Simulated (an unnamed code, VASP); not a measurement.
B2P: VASP beside the unnamed code

```
B P
1.0
     1.51512    0.87475    3.92488
    -1.51512    0.87475    3.92488
     0.00000   -1.74950    3.92488
B P
2 1
Direct
  0.42934 0.42934 0.42934
  0.57066 0.57066 0.57066
  0.00000 0.00000 0.00000
```

Alike in both runs: task single point; functional PBE-based screened hybrid with a share of 0.25 of exact exchange and HFSCREEN = 0.4; k mesh 5 × 5 × 5; occupations fermi-dirac, width 0.05 eV; no spin polarisation.

|  | VASP | unnamed code |
| --- | --- | --- |
| version | VASP 6.6.1 | unnamed code |
| potentials or method | VASP PAW PBE potentials, release 64 (B, P) | unnamed-code PAW |
| plane-wave cutoff (eV) | 520 | 420 |
| valence electrons in the cell | 11 | 11 |

|  | VASP | unnamed code | unnamed code less VASP |
| --- | --- | --- | --- |
| gap on the k mesh at the Fermi level (eV) | none | none | - |
| pressure (GPa) | -1.8 | -1.4 | +0.41 |
| traceless stress, the component that is largest in VASP (GPa) | 2.48 | 2.37 | -0.107 |
| rms of the force components (eV/Å) | 0.089 | 0.103 | +0.0142 |

VASP's potentials were made for PBE, not for PBE-based screened hybrid. Atom by atom the forces differ by 0.014 eV/Å (rms over components). A gap of «none» marks a metal or a gap that the smearing closes.

The k mesh is coarse, so the values compare programs but aren't converged.

Time and hardware:

|  | VASP | unnamed code |
| --- | --- | --- |
| wall time | not given | 14 s |
| run on | 1 core | 2 threads |
| processor | Intel Xeon Platinum 8488C (Sapphire Rapids) | AMD EPYC 7R13 (Zen 3) |
| GPUs | none | 1 NVIDIA H100 GPU |
| launch command | `mpirun -np 1 vasp_std > vasp.out` | not recorded |

Each time is that of a single run on a host shared with other jobs, which can slow it. A time includes anything else that the run computed. The unnamed code was a development build.
